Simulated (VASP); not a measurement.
# In4O5 (P1) in VASP: further runs

The runs below take In4O5 through single point, with HSE06.

All numbers are computed with VASP 6.6.1; they aren't measurements. Logs are shortened: lines on timing, memory, paths and dates and some standing lists are left out, and cuts for length are marked.

### 1 The cell of the first run

The typed cell holds 9 atoms: a = 5.782 Å, b = 5.782 Å, c = 5.782 Å, α = 56.65°, β = 56.65°, γ = 56.65°.

### 2 Single point, HSE06

File POSCAR:

```
In4O5
1.0
    2.7435000000      1.5839600000      4.8366670000
   -2.7435000000      1.5839600000      4.8366670000
    0.0000000000     -3.1679210000      4.8366670000
In O
4 5
Direct
    0.3638220000      0.3531830000      0.3517750000
    0.1446400000      0.1456990000      0.1427710000
    0.6431650000      0.6340170000      0.6450530000
    0.8548550000      0.8580500000      0.8599180000
    0.5516270000      0.9533020000      0.2519650000
    0.9474860000      0.2410700000      0.5489890000
    0.2479580000      0.5438560000      0.9594030000
    0.4542070000      0.0509720000      0.7511570000
    0.0528960000      0.7510450000      0.4528560000
```

File INCAR.step1:

```
SYSTEM = In4O5
PREC     = Accurate       ! precision mode
ENCUT    = 520            ! plane-wave cutoff, eV
EDIFF    = 1E-5           ! SCF threshold, eV
ISMEAR   = 0              ! smearing method
SIGMA    = 0.01           ! smearing width, eV
LREAL    = .FALSE.        ! projectors in reciprocal space
LASPH    = .TRUE.         ! aspherical terms in the spheres
NELM     = 80             ! most SCF steps
ALGO     = Normal         ! electronic algorithm
ISIF     = 2              ! what is computed and relaxed
LWAVE    = .TRUE.         ! write WAVECAR
LCHARG   = .FALSE.        ! write CHGCAR
NBANDS   = 51             ! bands
GGA      = PE             ! functional
```

File INCAR.step2:

```
SYSTEM = In4O5
PREC     = Accurate       ! precision mode
ENCUT    = 520            ! plane-wave cutoff, eV
EDIFF    = 1E-7           ! SCF threshold, eV
ISMEAR   = 0              ! smearing method
SIGMA    = 0.01           ! smearing width, eV
LREAL    = .FALSE.        ! projectors in reciprocal space
LASPH    = .TRUE.         ! aspherical terms in the spheres
NELM     = 80             ! most SCF steps
ALGO     = Normal         ! electronic algorithm
ISIF     = 2              ! what is computed and relaxed
LWAVE    = .FALSE.        ! write WAVECAR
LCHARG   = .FALSE.        ! write CHGCAR
GGA      = PE             ! functional
LHFCALC  = .TRUE.         ! exact exchange
HFSCREEN = 0.2079         ! screening, 1/A
PRECFOCK = Fast         
NBANDS   = 51             ! bands
ISTART   = 1
```

File KPOINTS:

```
regular mesh
0
G
  2 2 2
  0 0 0
```

Potentials or basis: VASP PAW PBE potentials, release 64 (In_d, O).

On the command line:

```bash
> cat potpaw_PBE.64/In_d/POTCAR potpaw_PBE.64/O/POTCAR > POTCAR
> cp INCAR.step1 INCAR
> mpirun -np 1 vasp_std > vasp.out
> cp INCAR.step2 INCAR
> mpirun -np 1 vasp_std > vasp.out
```

OUTCAR:

```text
SYSTEM = In4O5
   PREC = Accurate
   ENCUT = 520
   EDIFF = 1E-7
   ISMEAR = 0
   LREAL = .FALSE.
   LASPH = .TRUE.
   NELM = 80
   ISIF = 2
   GGA = PE
   LHFCALC = .TRUE.
   HFSCREEN = 0.2079
   PRECFOCK = Fast
   ISTART = 1

 ion  position               nearest neighbor table
   1  0.364  0.353  0.352-   8 2.13   9 2.15   5 2.21   7 2.22   6 2.32   2 3.07   3 3.21   3 3.26
                             3 3.27   2 3.59   2 3.64   2 3.64   4 3.93   4 3.97   4 3.98   4 3.99
   2  0.145  0.146  0.143-   8 2.11   9 2.12   6 2.22   7 2.22   5 2.27   1 3.07   4 3.23   4 3.24
                             4 3.26   1 3.59   1 3.64   1 3.64   3 3.93   3 3.95   3 3.98   3 3.99
   3  0.643  0.634  0.645-   6 2.12   5 2.12   7 2.12   9 2.31   8 2.32   4 3.15   1 3.21   1 3.26
                             1 3.27   4 3.56   4 3.60   4 3.61   2 3.93   2 3.95   2 3.98   2 3.99
   4  0.855  0.858  0.860-   6 2.07   5 2.11   7 2.13   8 2.24   9 2.26   3 3.15   2 3.23   2 3.24
                             2 3.26   3 3.56   3 3.60   3 3.61   1 3.93   1 3.97   1 3.98   1 3.99
   5  0.552  0.953  0.252-   4 2.11   3 2.12   1 2.21   2 2.27
   6  0.947  0.241  0.549-   4 2.07   3 2.12   2 2.22   1 2.32
   7  0.248  0.544  0.959-   3 2.12   4 2.13   2 2.22   1 2.22
   8  0.454  0.051  0.751-   2 2.11   1 2.13   4 2.24   3 2.32
   9  0.053  0.751  0.453-   2 2.12   1 2.15   4 2.26   3 2.31

  LATTYP: Found a trigonal (rhomboedric) cell.
 ALAT       =     5.7817877167
 COS(alpha) =     0.5496858016

  Lattice vectors:

 A1 = (   2.7435000000,   1.5839600000,   4.8366670000)
 A2 = (  -2.7435000000,   1.5839600000,   4.8366670000)
 A3 = (   0.0000000000,  -3.1679210000,   4.8366670000)

Analysis of symmetry for initial positions (statically):
=====================================================================
 Subroutine PRICEL returns:
 Original cell was already a primitive cell.

 Routine SETGRP: Setting up the symmetry group for a
 trigonal (rhombohedral) supercell.

 Subroutine GETGRP returns: Found  1 space group operations
 (whereof  1 operations were pure point group operations)
 out of a pool of 12 trial point group operations.

The static configuration has the point symmetry C_1 .

Analysis of symmetry for dynamics (positions and initial velocities):
=====================================================================
 Subroutine PRICEL returns:
 Original cell was already a primitive cell.

[... 119 lines left out ...]
   ISMEAR =     0;   SIGMA  =   0.01  broadening in eV -4-tet -1-fermi 0-gaus
   EFERMI_NEDOS =   21; number of points for ismear=-14 and -15
   IALGO  =     38    algorithm
   IMIX   =      1    mixing-type and parameters
     AMIX     =   0.40;   BMIX     =  1.00
     AMIX_MAG =   1.60;   BMIX_MAG =  1.00
  volume/ion in A,a.u.               =      14.01        94.56
  Fermi-wavevector in a.u.,A,eV,Ry     =   1.418286  2.680172 27.368606  2.011536
  Thomas-Fermi vector in A             =   2.539428
   LORBIT       =      0    0 simple, 1 ext, 2 COOP (PROOUT), +10 PAW based schemes
   GGA     = PE    functional components
   LHFCALC =     T    Hartree Fock is set to
   PRECFOCK=fast      Normal, Fast or Accurate (Low or Medium for compatibility)
   ENCUT4O =  -1.0   cutoff for four orbital integrals eV
   NKREDX  =     1    reduce k-point grid by
   NKREDY  =     1    reduce k-point grid by
   NKREDZ  =     1    reduce k-point grid by
   AEXX    =    0.2500 exact exchange contribution
   HFSCREEN=    0.2079 screening length (either q_TF or 0.3 A-1)
   HFSCREENC=   0.2079 screening length for correlation (either q_TF or 0.3 A-1)
   ENCUTFOCK=  -1.0 apply spherical cutoff to Coloumb kernel
   IVDW    =     0    specifies the selected vdW correction
   LEPSILON=     F    determine dielectric tensor
   LRPA    =     F    only Hartree local field effects (RPA)
 non-spin polarized calculation
 Gauss-broadening in eV      SIGMA  =   0.01
  energy-cutoff  :      520.00
  volume of cell :      126.11
 maximum number of plane-waves:      3426
 NGX is ok and might be reduce to    48

 number of electron      81.9999999 magnetization

 Free energy of the ion-electron system (eV)
  ---------------------------------------------------
  ext. energy  EPLUGINS =         0.00000000
  ---------------------------------------------------
  free energy    TOTEN  =       -58.34237320 eV

  energy without entropy =      -58.34237320  energy(sigma->0) =      -58.34237320

 E-fermi :   7.4729     XC(G=0):  -8.9911

 val. band max:        7.3624566670   @ k =   0.5000   0.0000   0.5000
 cond. band min:       8.5775621441   @ k =   0.5000   0.5000   0.5000
 fundamental gap:      1.2151054771
 Fermi energy:         7.4728784834

 k-point     1 :       0.0000    0.0000    0.0000
  band No.  band energies     occupation
      1     -15.0427      2.00000
      2     -14.2961      2.00000
      3     -14.2819      2.00000
      4     -13.9644      2.00000
      5     -13.8603      2.00000
      6      -9.4009      2.00000
[... 421 lines left out ...]
     50      15.1309      0.00000
     51      15.7052      0.00000

------------------------ aborting loop because EDIFF is reached ----------------------------------------

  FORCE on cell =-STRESS in cart. coord.  units (eV):
  Direction    XX          YY          ZZ          XY          YZ          ZX
  --------------------------------------------------------------------------------------
  -------------------------------------------------------------------------------------
  Total        0.3567083      1.7213721      2.0590699     -0.8371177     -0.4653097     -1.2232154
  in kB        4.5318659     21.8694887     26.1598332    -10.6353157     -5.9116130    -15.5405656
  external PRESSURE =      17.5203959 kB  Pullay stress =       0.0000000 kB

 VOLUME and BASIS-vectors are now :
 -----------------------------------------------------------------------------
  energy-cutoff  :      520.00
  volume of cell :      126.11
      direct lattice vectors                 reciprocal lattice vectors
     2.743500000  1.583960000  4.836667000     0.182248952  0.105221490  0.068917990
    -2.743500000  1.583960000  4.836667000    -0.182248952  0.105221490  0.068917990
     0.000000000 -3.167921000  4.836667000     0.000000000 -0.210442980  0.068917968

 POSITION                                       TOTAL-FORCE (eV/Angst)
 -----------------------------------------------------------------------------------
      0.02919      0.02131      5.16933         0.288138      0.716583      1.099202
     -0.00291      0.00760      2.09481        -0.984959     -0.180525     -0.966601
      0.02510     -0.02047      9.29721        -0.084984      0.097533      0.556471
     -0.00877     -0.01098     12.44389         0.402820     -0.130164     -0.444894
     -1.10200      1.58554      8.49751         0.153036     -0.321880     -0.352163
      1.93805      0.14347      8.40393        -0.139850      0.374254      0.866784
     -0.81180     -1.78511      8.47005        -0.269384      0.331987     -0.057859
      1.10628     -1.57942      6.07648         0.362362     -0.258421     -0.306729
     -1.91537     -0.16120      6.07871         0.272823     -0.629366     -0.394211
 -----------------------------------------------------------------------------------
    total drift:                                0.000089      0.000082      0.000288

  FREE ENERGIE OF THE ION-ELECTRON SYSTEM (eV)
  ---------------------------------------------------
  free  energy   TOTEN  =       -58.3423731956 eV

  energy  without entropy=      -58.3423731956  energy(sigma->0) =      -58.34237320
```

It took 35 min on 1 thread of AMD EPYC (Zen 3), shared host; peak memory 0.43 GiB.

Results:

* Free energy: -58.3424 eV
* Pressure: 1.8 GPa
* Largest force: 1.392 eV/Å
* Band gap on the k mesh: 1.22 eV (least direct gap 1.52 eV)

Forces on the atoms (eV/Å):
```
In   0.288  0.717  1.099
In  -0.985 -0.181 -0.967
In  -0.085  0.098  0.556
In   0.403 -0.130 -0.445
O    0.153 -0.322 -0.352
O   -0.140  0.374  0.867
O   -0.269  0.332 -0.058
O    0.362 -0.258 -0.307
O    0.273 -0.629 -0.394
```

Caveat: the k points lie up to 0.70 Å⁻¹ apart; the PAW data sets were made with another functional, which shifts forces and pressure a little; spin-orbit coupling is left out, which moves the levels of the heavy elements. A k mesh can miss the band edges.

[end of part 1 of 2]
